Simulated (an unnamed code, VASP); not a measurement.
# Two plane-wave programs on Ca

File INCAR:

```
SYSTEM = Ca
ALGO = Normal
EDIFF = 1E-6
ENCUT = 520
GGA = PE
ISIF = 2
ISMEAR = -1
LASPH = .TRUE.
LCHARG = .TRUE.
LELF = .TRUE.
LREAL = .FALSE.
LVHAR = .TRUE.
LWAVE = .FALSE.
NBANDS = 17
NELM = 80
PREC = Accurate
SIGMA = 0.08
```

File KPOINTS:

```
k-points
0
G
  10 10 10
  0 0 0
```

POSCAR

```
Ca
1.0
    0.0000000000      3.2456685492      3.2456685492
    3.2456685492      0.0000000000      3.2456685492
    3.2456685492      3.2456685492      0.0000000000
Ca
2
Direct
   -0.1250000000     -0.1250000000     -0.1250000000
    0.1250000000      0.1250000000      0.1250000000
```

Input for the unnamed code:

```yaml
crystal:
  lattice:
    - [0.0, 3.2456685492, 3.2456685492]
    - [3.2456685492, 0.0, 3.2456685492]
    - [3.2456685492, 3.2456685492, 0.0]
  atoms:
    - { symbol: Ca, position: [-0.125, -0.125, -0.125] }
    - { symbol: Ca, position: [0.125, 0.125, 0.125] }
kpoints:
  mp_grid: { grid: [10, 10, 10] }
  band_path:
    path:
      - [0.0, 0.0, 0.0]
      - [0.5, 0.0, 0.5]
      - [0.625, 0.25, 0.625]
      - [0.375, 0.375, 0.75]
      - [0.0, 0.0, 0.0]
      - [0.5, 0.5, 0.5]
      - [0.5, 0.25, 0.75]
      - [0.5, 0.0, 0.5]
    npoints: 8
scf:
  occupations: { method: fermi_dirac, width: 0.08 }
hamiltonian:
  xc: pbe
  pseudopotentials: { kind: paw }
output:
  forces: true
  stress: true
  eigenvalues: true
  populations: true
  dos: { projected: true, de: 0.2, e_range: [-14, 8] }
  write_density: true
  write_potential: true
  elf: true
  volumetric_format: npy
```

Change from the starting cell: volume scaled by 0.43, PAW files.

Alike in both runs: task single point; functional PBE; k mesh 10 × 10 × 10; occupations fermi-dirac, width 0.08 eV; no spin polarisation.

```csv
,VASP,unnamed code
version,VASP 6.6.1,unnamed code
potentials or method,"VASP PAW PBE potentials, release 64 (Ca_sv)","PAW with the unnamed code's default frozen-core files, scalar-relativistic"
plane-wave cutoff (eV),520,420
valence electrons in the cell,20,20
```

|  | VASP | unnamed code | unnamed code less VASP |
| --- | --- | --- | --- |
| pressure (GPa) | 5.7 | 5.6 | -0.07 |

With one functional, cell and mesh, what is left measures potentials, basis and numerics.

How long it took:

- unnamed code: 5 s of wall time on 1 thread of an Arm Neoverse V1, started by `dft run input.yaml --threads 1 --pin off --max-ram 2048MiB --backend cpu --events-out ev --progress --plain --runs-dir out`.

Each time is that of a single run on a shared host, so it is rough. A run may also have computed things that aren't shown. The unnamed code was a development build. These times show the scale of the cost.
